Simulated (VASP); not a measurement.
# Mn (P6_3/mmc) in VASP: single point with PBEsol

Aim: the single point of Mn with PBEsol.

Program: VASP 6.6.1. These are calculated values, not measurements. Logs are shortened: lines on timing, memory, paths and dates and some standing lists are left out, and cuts for length are marked.

### Step 1. The cell of the first run

Symmetry: P6_3/mmc, No. 194, hexagonal system. The conventional cell has a = 2.450 Å, b = 2.450 Å, c = 3.974 Å, α = 90.00°, β = 90.00°, γ = 120.00°. Within 3.2 Å of Mn (site symmetry -6m2) lie 12 Mn at 2.44 to 2.45 Å.

This isn't the form of Mn at room conditions, which is a 58-atom cubic cell.

### Step 2. Single point, PBEsol

Contents of INCAR:

```
ALGO = Normal
EDIFF = 1E-6
ENCUT = 680
GGA = PS
GGA_COMPAT = False
ISIF = 2
ISMEAR = 0
LASPH = True
LCHARG = True
LELF = True
LREAL = False
LVHAR = True
LWAVE = False
NBANDS = 22
NELM = 120
PREC = Accurate
SIGMA = 0.1
```

Contents of KPOINTS:

```
k-points
0
Gamma
  12 12 6
```

Contents of POSCAR:

```
Mn
1.0
    2.4497528627      0.0000000000      0.0000000000
   -1.2248764313      2.1215482121      0.0000000000
    0.0000000000      0.0000000000      3.9743250382
Mn
2
Direct
    0.3333333333      0.6666666667      0.2500000000
    0.6666666667      0.3333333333      0.7500000000
```

Potentials or basis: VASP PAW PBE potentials, release 64 (Mn_sv).

Launch:

```
$ cat potpaw_PBE.64/Mn_sv/POTCAR > POTCAR
$ mpirun -np 1 vasp_std > vasp.out
```

OUTCAR:

```text
EDIFF = 1E-6
   ENCUT = 680
   GGA = PS
   ISIF = 2
   ISMEAR = 0
   LASPH = True
   LREAL = False
   NELM = 120
   PREC = Accurate

 ion  position               nearest neighbor table
   1  0.333  0.667  0.250-   2 2.44   2 2.44   2 2.44   2 2.44   2 2.44   2 2.44
   2  0.667  0.333  0.750-   1 2.44   1 2.44   1 2.44   1 2.44   1 2.44   1 2.44

  LATTYP: Found a hexagonal cell.
 ALAT       =     2.4497528627
 C/A-ratio  =     1.6223371340

  Lattice vectors:

 A1 = (   2.4497528627,   0.0000000000,   0.0000000000)
 A2 = (  -1.2248764313,   2.1215482121,   0.0000000000)
 A3 = (   0.0000000000,   0.0000000000,   3.9743250382)

Analysis of symmetry for initial positions (statically):
=====================================================================
 Subroutine PRICEL returns:
 Original cell was already a primitive cell.

 Routine SETGRP: Setting up the symmetry group for a
 hexagonal supercell.

 Subroutine GETGRP returns: Found 24 space group operations
 (whereof 12 operations were pure point group operations)
 out of a pool of 24 trial point group operations.

The static configuration has the point symmetry D_3d.
 The point group associated with its full space group is D_6h.

Analysis of symmetry for dynamics (positions and initial velocities):
=====================================================================
 Subroutine PRICEL returns:
 Original cell was already a primitive cell.

 Routine SETGRP: Setting up the symmetry group for a
 hexagonal supercell.

 Subroutine GETGRP returns: Found 24 space group operations
 (whereof 12 operations were pure point group operations)
 out of a pool of 24 trial point group operations.

The dynamic configuration has the point symmetry D_3d.
 The point group associated with its full space group is D_6h.

 Subroutine INISYM returns: Found 24 space group operations
 (whereof 12 operations are pure point group operations),
 and found     1 'primitive' translations

----------------------------------------------------------------------------------------

                                     Primitive cell

  volume of cell :      20.6556

  direct lattice vectors                    reciprocal lattice vectors
     2.449752863  0.000000000  0.000000000     0.408204442  0.235676944  0.000000000
    -1.224876431  2.121548212  0.000000000     0.000000000  0.471353889  0.000000000
     0.000000000  0.000000000  3.974325038     0.000000000  0.000000000  0.251615052

  length of vectors
     2.449752863  2.449752863  3.974325038     0.471353889  0.471353889  0.251615052

  position of ions in fractional coordinates (direct lattice)
     0.333333333  0.666666667  0.250000000
     0.666666667  0.333333333  0.750000000

  ion indices of the primitive-cell ions
   primitive index   ion index
                 1           1
                 2           2

----------------------------------------------------------------------------------------

 KPOINTS: k-points

Automatic generation of k-mesh.
 Grid dimensions read from file:
 generate k-points for:   12   12    6

 Generating k-lattice:

  Cartesian coordinates                     Fractional coordinates (reciprocal lattice)
     0.034017037  0.019639745  0.000000000     0.083333333  0.000000000  0.000000000
     0.000000000  0.039279491  0.000000000     0.000000000  0.083333333  0.000000000
     0.000000000  0.000000000  0.041935842     0.000000000  0.000000000  0.166666667

  Length of vectors
     0.039279491  0.039279491  0.041935842

  Shift w.r.t. Gamma in fractional coordinates (k-lattice)
     0.000000000  0.000000000  0.000000000

 Subroutine IBZKPT returns following result:
 ===========================================

 Found     76 irreducible k-points:

 Following reciprocal coordinates:
            Coordinates               Weight
  0.000000  0.000000  0.000000      1.000000
  0.083333  0.000000  0.000000      6.000000
  0.166667  0.000000  0.000000      6.000000
  0.250000  0.000000  0.000000      6.000000
  0.333333  0.000000  0.000000      6.000000
  0.416667  0.000000  0.000000      6.000000
[... 16 lines left out ...]
  0.250000  0.000000  0.166667     12.000000
  0.333333  0.000000  0.166667     12.000000
 [... further k-points ...]
   k-points           NKPTS =     76   k-points in BZ     NKDIM =     76   number of bands    NBANDS=     22
   number of dos      NEDOS =    301   number of ions     NIONS =      2
   total plane-waves  NPLWV =  20736
   dimension x,y,z NGX =    24 NGY =   24 NGZ =   36
   dimension x,y,z NGXF=    48 NGYF=   48 NGZF=   72
   ions per type =               2
   NGX,Y,Z   is equivalent  to a cutoff of  16.29, 16.29, 15.06 a.u.
   NGXF,Y,Z  is equivalent  to a cutoff of  32.57, 32.57, 30.12 a.u.
 SYSTEM =  unknown system
   PREC   = accura    normal or accurate (medium, high low for compatibility)
   ISTART =      0    job   : 0-new  1-cont  2-samecut
   ICHARG =      2    charge: 1-file 2-atom 10-const
   ISPIN  =      1    spin polarized calculation?
   LNONCOLLINEAR =      F non collinear calculations
   LSORBIT =      F    spin-orbit coupling
   LASPH  =      T    aspherical Exc in radial PAW
   ENCUT  =  680.0 eV  49.98 Ry    7.07 a.u.   5.21  5.21  8.45*2*pi/ulx,y,z
   NELM   =    120;   NELMIN=  2; NELMDL= -5     # of ELM steps
   EDIFF  = 0.1E-05   stopping-criterion for ELM
   LREAL  =      F    real-space projection
   EDIFFG = 0.1E-04   stopping-criterion for IOM
   NSW    =      0    number of steps for IOM
   IBRION =     -1    ionic relax: 0-MD 1-quasi-New 2-CG
   NFREE  =      0    steps in history (QN), initial steepest desc. (CG)
   ISIF   =      2    stress and relaxation
   ISYM   =      2    0-nonsym 1-usesym 2-fastsym
   POTIM  = 0.5000    time-step for ionic-motion
   TEBEG  =    0.0;   TEEND  =   0.0 temperature during run
   PSTRESS=    0.0 pullay stress
   NELECT =      30.0000    total number of electrons
   NUPDOWN=      -1.0000    fix difference up-down
   EMIN   =  10.00;   EMAX   =-10.00  energy-range for DOS
   EFERMI =   0.00;   METHOD = LEGACY
   ISMEAR =     0;   SIGMA  =   0.10  broadening in eV -4-tet -1-fermi 0-gaus
   EFERMI_NEDOS =   21; number of points for ismear=-14 and -15
   IALGO  =     38    algorithm
   IMIX   =      4    mixing-type and parameters
     AMIX     =   0.40;   BMIX     =  1.00
     AMIX_MAG =   1.60;   BMIX_MAG =  1.00
  volume/ion in A,a.u.               =      10.33        69.70
  Fermi-wavevector in a.u.,A,eV,Ry     =   1.853969  3.503493 46.765944  3.437200
  Thomas-Fermi vector in A             =   2.903388
   LORBIT       =      0    0 simple, 1 ext, 2 COOP (PROOUT), +10 PAW based schemes
   GGA     = PS    functional components
   LHFCALC =     F    Hartree Fock is set to
   AEXX    =    0.0000 exact exchange contribution
   IVDW    =     0    specifies the selected vdW correction
   LEPSILON=     F    determine dielectric tensor
   LRPA    =     F    only Hartree local field effects (RPA)
 non-spin polarized calculation
 Gauss-broadening in eV      SIGMA  =   0.10
  energy-cutoff  :      680.00
  volume of cell :       20.66
 maximum number of plane-waves:       848
 NGX is ok and might be reduce to    24
   NGX = 11   NGY = 11   NGZ = 17

 number of electron      30.0000019 magnetization

 Free energy of the ion-electron system (eV)
  ---------------------------------------------------
  ext. energy  EPLUGINS =         0.00000000
  ---------------------------------------------------
  free energy    TOTEN  =       -19.65265865 eV

  energy without entropy =      -19.63697242  energy(sigma->0) =      -19.64481553

 E-fermi :  14.3453     XC(G=0): -14.5667

 val. band max:       14.3450380826   @ k =   0.1667   0.0833   0.3333
 cond. band min:      14.3512916404   @ k =   0.3333   0.0833   0.3333
 fundamental gap:      0.0062535578
 Fermi energy:        14.3453188076

 k-point     1 :       0.0000    0.0000    0.0000
  band No.  band energies     occupation
      1     -64.5828      2.00000
      2     -64.3913      2.00000
      3     -33.8071      2.00000
      4     -33.0376      2.00000
      5     -33.0376      2.00000
      6     -32.9191      2.00000
[... 14 lines left out ...]
     21      24.0242      0.00000
     22      35.4358      0.00000

 k-point     2 :       0.0833    0.0000    0.0000
  band No.  band energies     occupation
      1     -64.5719      2.00000
      2     -64.3862      2.00000
      3     -33.7871      2.00000
      4     -33.0819      2.00000
      5     -33.0518      2.00000
      6     -32.9647      2.00000
[... 14 lines left out ...]
     21      24.0207      0.00000
     22      34.9217      0.00000

 k-point     3 :       0.1667    0.0000    0.0000
  band No.  band energies     occupation
      1     -64.5416      2.00000
      2     -64.3727      2.00000
      3     -33.7298      2.00000
      4     -33.2038      2.00000
      5     -33.0894      2.00000
      6     -33.0875      2.00000
[... 14 lines left out ...]
     21      24.0255      0.00000
     22      32.5475      0.00000

 k-point     4 :       0.2500    0.0000    0.0000
  band No.  band energies     occupation
      1     -64.4984      2.00000
      2     -64.3558      2.00000
      3     -33.6440      2.00000
      4     -33.3716      2.00000
      5     -33.2502      2.00000
      6     -33.1387      2.00000
[... 14 lines left out ...]
     21      24.0487      0.00000
     22      29.3732      0.00000

 k-point     5 :       0.3333    0.0000    0.0000
  band No.  band energies     occupation
      1     -64.4520      2.00000
      2     -64.3419      2.00000
      3     -33.5437      2.00000
      4     -33.5404      2.00000
      5     -33.4078      2.00000
      6     -33.1864      2.00000
[... 417 lines left out ...]
 k-point    22 :       0.1667    0.0000    0.1667
  band No.  band energies     occupation
      1     -64.5304      2.00000
      2     -64.3841      2.00000
      3     -33.6864      2.00000
      4     -33.1897      2.00000
      5     -33.1249      2.00000
      6     -33.0797      2.00000
[... 14 lines left out ...]
     21      25.5496      0.00000
     22      32.7010      0.00000

 k-point    23 :       0.2500    0.0000    0.1667
  band No.  band energies     occupation
      1     -64.4889      2.00000
      2     -64.3654      2.00000
      3     -33.6290      2.00000
      4     -33.3429      2.00000
      5     -33.2801      2.00000
      6     -33.1276      2.00000
[... 14 lines left out ...]
     21      25.9552      0.00000
     22      29.6041      0.00000

 k-point    24 :       0.3333    0.0000    0.1667
  band No.  band energies     occupation
      1     -64.4446      2.00000
      2     -64.3493      2.00000
      3     -33.6250      2.00000
      4     -33.4673      2.00000
      5     -33.3954      2.00000
      6     -33.1741      2.00000
[... 14 lines left out ...]
     21      25.9738      0.00000
     22      27.3704      0.00000

 [... further k-points ...]
[... 5 lines left out ...]
  --------------------------------------------------------------------------------------
  -------------------------------------------------------------------------------------
  Total       -0.2191357     -0.2191357     -0.1935453     -0.0000000      0.0000000      0.0000000
  in kB      -16.9975056    -16.9975056    -15.0125578     -0.0000000      0.0000000      0.0000000
  external PRESSURE =     -16.3358564 kB  Pullay stress =       0.0000000 kB

 VOLUME and BASIS-vectors are now :
 -----------------------------------------------------------------------------
  energy-cutoff  :      680.00
  volume of cell :       20.66
      direct lattice vectors                 reciprocal lattice vectors
     2.449752863  0.000000000  0.000000000     0.408204442  0.235676944  0.000000000
    -1.224876431  2.121548212  0.000000000     0.000000000  0.471353889  0.000000000
     0.000000000  0.000000000  3.974325038     0.000000000  0.000000000  0.251615052

 POSITION                                       TOTAL-FORCE (eV/Angst)
 -----------------------------------------------------------------------------------
     -0.00000      1.41437      0.99358        -0.000000      0.000000      0.000000
      1.22488      0.70718      2.98074         0.000000     -0.000000      0.000000
 -----------------------------------------------------------------------------------
    total drift:                               -0.000000      0.000000     -0.000000

  FREE ENERGIE OF THE ION-ELECTRON SYSTEM (eV)
  ---------------------------------------------------
  free  energy   TOTEN  =       -19.6526586493 eV

  energy  without entropy=      -19.6369724176  energy(sigma->0) =      -19.64481553
```

Run time: 17 s. Hardware: 1 thread of Intel Xeon 6975P-C (Granite Rapids), shared host; peak memory 0.17 GiB.

What came out:

```
Free energy            : -19.6527 eV
Pressure               : -1.6 GPa
Band gap on the k mesh : zero (bands 15 and 16 overlap by 2.14 eV)
```

Stress tensor (GPa, compression positive):
```
-1.70  0.00  0.00
 0.00 -1.70  0.00
 0.00  0.00 -1.50
```

Caveat: the PAW data sets were made with another functional, which shifts forces and pressure a little; the run has no spin polarisation.
